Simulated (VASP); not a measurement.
In: single point with LDA

The system is In.

```
In
1.0
     4.71722    0.00000    0.00000
     0.00000    4.71722    0.00000
     0.00000    0.00000    4.71722
In
1
Direct
  0.00000 0.00000 0.00000
```

| Property | Result |
| --- | --- |
| Program | VASP 6.6.1 |
| Task | single point |
| Functional | LDA |
| Potentials or basis | VASP PAW LDA potentials, release 64 (In_d) |
| Cutoff | 400 eV |
| k mesh | 8 × 8 × 8 |
| Occupations | gaussian, width 0.1 eV |
| Spin | no spin polarisation |

```
Pressure               : -2.0 GPa
Band gap on the k mesh : zero (an odd number of electrons rules out a gap without spin polarisation)
```

Levels at points of the mesh, in eV from the Fermi level:
```
           k point  band 2  band 3  band 4  band 5  band 6  band 7  band 8  band 9  band 10  band 11
(0.00, 0.00, 0.00)  -15.33  -15.32  -15.32  -15.32   -5.57    2.01    2.01    2.01     3.31     5.22
(0.50, 0.00, 0.00)  -15.32  -15.32  -15.32  -15.32   -5.13   -0.71    2.43    2.43     5.00     6.05
(0.50, 0.50, 0.00)  -15.32  -15.32  -15.32  -15.31   -4.73   -0.06   -0.06    2.81     3.11     6.58
(0.50, 0.50, 0.50)  -15.32  -15.32  -15.31  -15.31   -4.36    0.50    0.50    0.50     4.29     4.29
```

Wall time 12 s on 1 thread of Intel Xeon 8481C, with other jobs on the host, peak memory 0.16 GiB.

Caveat: spin-orbit coupling is left out, which moves the levels of the heavy elements.
